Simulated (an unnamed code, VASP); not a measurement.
Ga4SbAs3 in VASP and in the unnamed code

```
Ga Sb As
1.0
     5.60305    0.00000    0.00000
     0.00000    5.60305    0.00000
     0.00000    0.00000    5.60305
Ga Sb As
4 1 3
Direct
  0.25000 0.75000 0.75000
  0.25000 0.25000 0.25000
  0.75000 0.75000 0.25000
  0.75000 0.25000 0.75000
  0.50000 0.50000 0.50000
  0.00000 0.50000 0.00000
  0.00000 0.00000 0.50000
  0.50000 0.00000 0.00000
```

Alike in both runs: task single point; functional PBE; k mesh 4 × 4 × 4; occupations gaussian, width 0.1 eV; no spin polarisation.

|  | VASP | unnamed code |
| --- | --- | --- |
| version | VASP 6.6.1 | unnamed code |
| potentials or method | VASP PAW PBE potentials, release 64 (Ga_d, Sb, As) | scalar-relativistic, plane waves, PAW |
| plane-wave cutoff (eV) | 520 | 420 |
| valence electrons in the cell | 72 | 112 |

The unnamed code gave:

```
gap on the k mesh at the Fermi level (eV) : 0.81
least direct gap on the mesh (eV)         : 0.86
pressure (GPa)                            : 11.3
```

Question: Estimate VASP's values.

Answer: gap on the k mesh at the Fermi level (eV): 0.81; least direct gap on the mesh (eV): 0.87; pressure (GPa): 11.5.

With one functional, cell and mesh, what is left measures potentials, basis and numerics. VASP's potentials hold 72 valence electrons a cell and the unnamed code's 112, so a difference there can come from the potentials and not from the codes.

Spin-orbit coupling is off throughout.

Time and hardware:

|  | VASP | unnamed code |
| --- | --- | --- |
| wall time | not given | 5.3 s |
| run on | 1 core | 1 thread |
| processor | Intel Xeon 6975P-C (Granite Rapids) | Intel Xeon 6975P-C (Granite Rapids) |
| launch command | `mpirun -np 1 vasp_std > vasp.out` | `dft run input.yaml --threads 1 --pin off --max-ram 2560MiB --backend cpu --events-out ev --progress --plain --runs-dir out` |

Each run was timed once on a shared host, so it is rough. A time includes anything else that the run computed. The unnamed code was a development build.
